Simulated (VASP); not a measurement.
Set up this calculation in VASP 6.6.1, as the native input.

* Task: relaxation of cell and atoms
* Functional: PBE
* Potentials or basis: VASP PAW PBE potentials, release 64 (B, O)
* Cutoff: 600 eV
* k mesh: 22 × 22 × 22
* Occupations: gaussian, width 0.1 eV
* Spin: no spin polarisation
* Dipole correction: no
* Further INCAR settings: ALGO = Normal; EDIFF = 1e-07; IBRION = 2; EDIFFG = -0.01; NSW = 100; ISIF = 3

The structure of BO lies in POSCAR:

```
BO
1.0
    2.4229549804      0.0000000000      0.0000000000
    0.0000000000      2.4229549804      0.0000000000
    0.0000000000      0.0000000000      2.4229549804
B O
1 1
Direct
    0.0000000000      0.0000000000      0.0000000000
    0.5000000000      0.5000000000      0.5000000000
```

These files were run (other wordings do the same):

INCAR

```
PREC = Accurate ; ENCUT = 600
EDIFF = 1E-7 ; ISMEAR = 0
SIGMA = 0.1 ; LREAL = False
LASPH = True ; NELM = 120
ALGO = Normal ; ISIF = 3
LWAVE = False ; LCHARG = False
GGA = PE ; IBRION = 2
NSW = 100 ; EDIFFG = -0.01
GGA_COMPAT = False ; NELMIN = 4
```

KPOINTS

```
regular mesh
0
Gamma
  22 22 22
```

Potentials or basis: VASP PAW PBE potentials, release 64 (B, O).

Launch:

```sh
$ cat potpaw_PBE.64/B/POTCAR potpaw_PBE.64/O/POTCAR > POTCAR
$ mpirun -np 1 vasp_std > vasp.out
```

Results of the run:

The relaxed volume is 6.92 Å³/atom and the relaxed cell is a = 2.401 Å, b = 2.401 Å, c = 2.401 Å, α = 90.00°, β = 90.00°, γ = 90.00°. The space group after relaxing (to 0.1 Å) is Pm-3m (No. 221), the energy gained by relaxing is 2.5 meV/atom and the ionic steps are 2. The pressure after relaxing is 0.1 GPa and the band gap on the k mesh is zero (an odd number of electrons rules out a gap without spin polarisation).

Caveat: an odd number of electrons without spin polarisation forces a metal; a magnetic or distorted state may lie lower.

It took 35 s on 1 thread of Intel(R) Xeon(R) Processor (Emerald Rapids), on a shared host, peak memory 0.16 GiB.
